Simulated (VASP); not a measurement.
Here is a VASP 6.6.1 calculation.

File INCAR:

```
SYSTEM = Ca2SeO
  PREC = Accurate
  ENCUT = 520
  EDIFF = 1E-6
  ISMEAR = -1
  SIGMA = 0.02
  LREAL = .FALSE.
  LASPH = .TRUE.
  NELM = 80
  ALGO = Normal
  ISIF = 2
  LWAVE = .FALSE.
  LCHARG = .FALSE.
  GGA = PE
  NBANDS = 24
```

File KPOINTS:

```
regular mesh
0
G
  6 6 6
  0 0 0
```

Contents of POSCAR:

```
Ca2SeO
1.0
    3.8385972171      0.0000000000      0.0000000000
    0.0000000000      3.8385972171      0.0000000000
    0.0000000000      0.0000000000      5.4944501835
O Ca Se
1 2 1
Direct
    0.0000000000      0.0000000000      0.0000000000
    0.0000000000      0.0000000000      0.5000000000
    0.5000000000      0.5000000000      0.0000000000
    0.5000000000      0.5000000000      0.5000000000
```

Potentials or basis: VASP PAW PBE potentials, release 64 (O, Ca_sv, Se).

Run with:

```sh
$ cat potpaw_PBE.64/O/POTCAR potpaw_PBE.64/Ca_sv/POTCAR potpaw_PBE.64/Se/POTCAR > POTCAR
$ mpirun -np 1 vasp_std > vasp.out
```

Task: Estimate the pressure.

Result: 2.9 GPa.

Task: Estimate the band gap on the k mesh.

Result: 2.01 eV.

Stress tensor (GPa, compression positive):
```
3.31 0.00 0.00
0.00 3.31 0.00
0.00 0.00 1.97
```

Caveat: the cell differs from its parent crystal (biaxial xy strain -1.1%). A k mesh can miss the band edges.

The PBE single point behind this (4 atoms in its input) needed 1.8 min (wall time) on one MPI rank of Intel Xeon Platinum 8259CL (Skylake/Cascade Lake). The host was shared with other jobs, which can slow a run.
